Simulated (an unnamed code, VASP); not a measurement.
## Hf7SnO15: VASP beside the unnamed code

POSCAR

```
Hf7SnO15
1.0
    0.0000000000      5.0697034800      5.1017273300
    5.2943205200      0.0000000000      5.1017273300
    5.2943205200      5.0697034800      0.0000000000
Hf Sn O
7 1 15
Direct
    0.2608751900      0.0246362800      0.0051421300
    0.2835845700      0.4798423900      0.9969787800
    0.8044438500      1.0005421900      0.4644715000
    0.2086977500      0.0432705100      0.4961192500
    0.7233380000      0.5251519600      0.0021768400
    0.2471688200      0.4909080500      0.4832811200
    0.7697860800      0.9960617800      0.9585119600
    0.7233768400      0.5497812700      0.5044670100
   -0.0155586700      0.2637766700      0.1237490300
    0.7458417600      0.6700241600      0.1591670500
    0.3291903100      0.3826229900      0.7589072800
    0.8812164100      0.9260567200      0.1984400200
    0.1184157700      0.4046336200      0.3377525200
    0.6126774700      0.9195305500      0.8125796500
    0.3619351200      0.6678891300      0.0942812700
    0.8618816000      0.1731963000      0.5857718700
    0.1591290100      0.8436605100      0.4031940700
    0.6371334300      0.3501571200      0.9110949300
    0.4112948300      0.0861327500      0.1587842700
    0.8926647700      0.6097693700      0.6509240600
    0.1882904100      0.1461300200      0.7192126300
    0.1125219000      0.7910544800      0.8146005900
    0.5565156200      0.2843567800      0.3575392300
```

INCAR.step1

```
SYSTEM = Hf7SnO15
PREC = Accurate
ENCUT = 520
EDIFF = 1E-5
ISMEAR = -1
SIGMA = 0.01
LREAL = .False.
LASPH = .True.
NELM = 120
ALGO = Normal
ISIF = 2
LWAVE = .True.
LCHARG = .False.
NBANDS = 104
GGA = PE
GGA_COMPAT = .False.
```

INCAR.step2

```
SYSTEM = Hf7SnO15
PREC = Accurate
ENCUT = 520
EDIFF = 1E-6
ISMEAR = -1
SIGMA = 0.01
LREAL = .False.
LASPH = .True.
NELM = 120
ALGO = Normal
ISIF = 2
LWAVE = .False.
LCHARG = .False.
GGA = PE
LHFCALC = .True.
AEXX = 0.25
PRECFOCK = Fast
NBANDS = 104
ISTART = 1
GGA_COMPAT = .False.
```

KPOINTS

```
Automatic mesh
0
Gamma
  1 1 1
  0 0 0
```

Input for the unnamed code:

```yaml
crystal:
  lattice:
    - [0.0, 5.06970348, 5.10172733]
    - [5.29432052, 0.0, 5.10172733]
    - [5.29432052, 5.06970348, 0.0]
  atoms:
    - { symbol: Hf, position: [0.26087519, 0.02463628, 0.00514213] }
    - { symbol: Sn, position: [0.72337684, 0.54978127, 0.50446701] }
    - { symbol: Hf, position: [0.28358457, 0.47984239, 0.99697878] }
    - { symbol: Hf, position: [0.80444385, 1.00054219, 0.4644715] }
    - { symbol: Hf, position: [0.20869775, 0.04327051, 0.49611925] }
    - { symbol: Hf, position: [0.723338, 0.52515196, 0.00217684] }
    - { symbol: Hf, position: [0.24716882, 0.49090805, 0.48328112] }
    - { symbol: Hf, position: [0.76978608, 0.99606178, 0.95851196] }
    - { symbol: O, position: [-0.01555867, 0.26377667, 0.12374903] }
    - { symbol: O, position: [0.74584176, 0.67002416, 0.15916705] }
    - { symbol: O, position: [0.32919031, 0.38262299, 0.75890728] }
    - { symbol: O, position: [0.88121641, 0.92605672, 0.19844002] }
    - { symbol: O, position: [0.11841577, 0.40463362, 0.33775252] }
    - { symbol: O, position: [0.61267747, 0.91953055, 0.81257965] }
    - { symbol: O, position: [0.36193512, 0.66788913, 0.09428127] }
    - { symbol: O, position: [0.8618816, 0.1731963, 0.58577187] }
    - { symbol: O, position: [0.15912901, 0.84366051, 0.40319407] }
    - { symbol: O, position: [0.63713343, 0.35015712, 0.91109493] }
    - { symbol: O, position: [0.41129483, 0.08613275, 0.15878427] }
    - { symbol: O, position: [0.89266477, 0.60976937, 0.65092406] }
    - { symbol: O, position: [0.18829041, 0.14613002, 0.71921263] }
    - { symbol: O, position: [0.1125219, 0.79105448, 0.81460059] }
    - { symbol: O, position: [0.55651562, 0.28435678, 0.35753923] }
basis:
  ecutwfc: 420
  xc_grid: 2
hamiltonian:
  xc: pbe0
  pseudopotentials: { kind: paw, paw: { folder: soft_1 } }
kpoints:
  mp_grid: { grid: [1, 1, 1] }
scf:
  occupations: { method: fermi_dirac, width: 0.01 }
  max_iter: 120
output:
  forces: true
  eigenvalues: true
checkpoint:
  write: "../q0.end.pbe0.run"
  compress: false
  write_wavefunctions: false
  write_every: 100000
```

Alike in both runs: task single point; functional PBE0; k mesh 1 × 1 × 1; occupations fermi-dirac, width 0.01 eV; no spin polarisation.

|  | VASP | unnamed code |
| --- | --- | --- |
| version | VASP 6.6.1 | unnamed code |
| potentials or method | VASP PAW PBE potentials, release 64 (Hf_pv, Sn_d, O) | plane-wave PAW DFT |
| plane-wave cutoff (eV) | 520 | 420 |
| valence electrons in the cell | 174 | 286 |

|  | VASP | unnamed code | unnamed code less VASP |
| --- | --- | --- | --- |
| gap on the k mesh at the Fermi level (eV) | 5.08 | 4.95 | -0.134 |
| rms of the force components (eV/Å) | 0.119 | 0.081 | -0.0379 |

VASP's potentials hold 174 valence electrons a cell and the unnamed code's 286, so a difference there can come from the potentials and not from the codes. The unnamed code's warnings: gap may close across zone.

Neither program's run includes spin-orbit coupling.

Run times:

- unnamed code: 20 s of wall time on 8 threads of an Arm Neoverse N1, started by `dft run input.yaml --threads 8 --pin off --max-ram 18841MiB --backend cpu --events-out ev --progress --plain --runs-dir out`.

Each time is that of a single run on a host shared with other jobs, which can slow it. A run may also have computed things that aren't shown. The unnamed code was a development build.
